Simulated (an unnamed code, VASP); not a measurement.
## P2W: VASP beside the unnamed code

```
P W
1.0
     1.56709   -5.54093    0.00000
     1.56709    5.54093    0.00000
     0.00000    0.00000    4.93002
P W
4 2
Direct
  0.57010 0.42990 0.11747
  0.42990 0.57010 0.61747
  0.70298 0.29702 0.79947
  0.29702 0.70298 0.29947
  0.90681 0.09319 0.00006
  0.09319 0.90681 0.50006
```

Alike in both runs: functional LDA; k mesh 12 × 12 × 8; occupations fermi-dirac, width 0.15 eV; no spin polarisation.

The unnamed code relaxed the structure, and its values are those at the end. VASP's run is a single point on that final structure, the one shown.

|  | VASP | unnamed code |
| --- | --- | --- |
| version | VASP 6.6.1 | unnamed code |
| potentials or method | VASP PAW LDA potentials, release 64 (P, W_sv) | scalar-relativistic, plane waves, PAW |
| plane-wave cutoff (eV) | 500 | 420 |
| valence electrons in the cell | 48 | 48 |

|  | VASP | unnamed code | unnamed code less VASP |
| --- | --- | --- | --- |
| gap on the k mesh at the Fermi level (eV) | none | none | - |
| pressure (GPa) | 0.5 | 0.0 | -0.55 |
| rms of the force components (eV/Å) | 0.027 | 0.000 | -0.0263 |

LDA's correlation is that of Perdew and Zunger in VASP and of Perdew and Wang (1992) in the unnamed code. A gap of «none» marks a metal or a gap that the smearing closes.

Neither program's run includes spin-orbit coupling.

Cost of the runs:

|  | VASP | unnamed code |
| --- | --- | --- |
| wall time | not given | 171 s |
| run on | 1 core | 2 threads |
| processor | virtual AMD Turin | Arm Neoverse V2 |
| launch command | `mpirun -np 1 vasp_std > vasp.out` | `dft run input.yaml --threads 2 --pin off --max-ram 6144MiB --backend cpu --events-out ev --progress --plain --runs-dir out` |

Each time is that of a single run on a host shared with other jobs, which can slow it. The unnamed code's time covers its whole relaxation, of 5 steps. The unnamed code was a development build. These times show the scale of the cost.
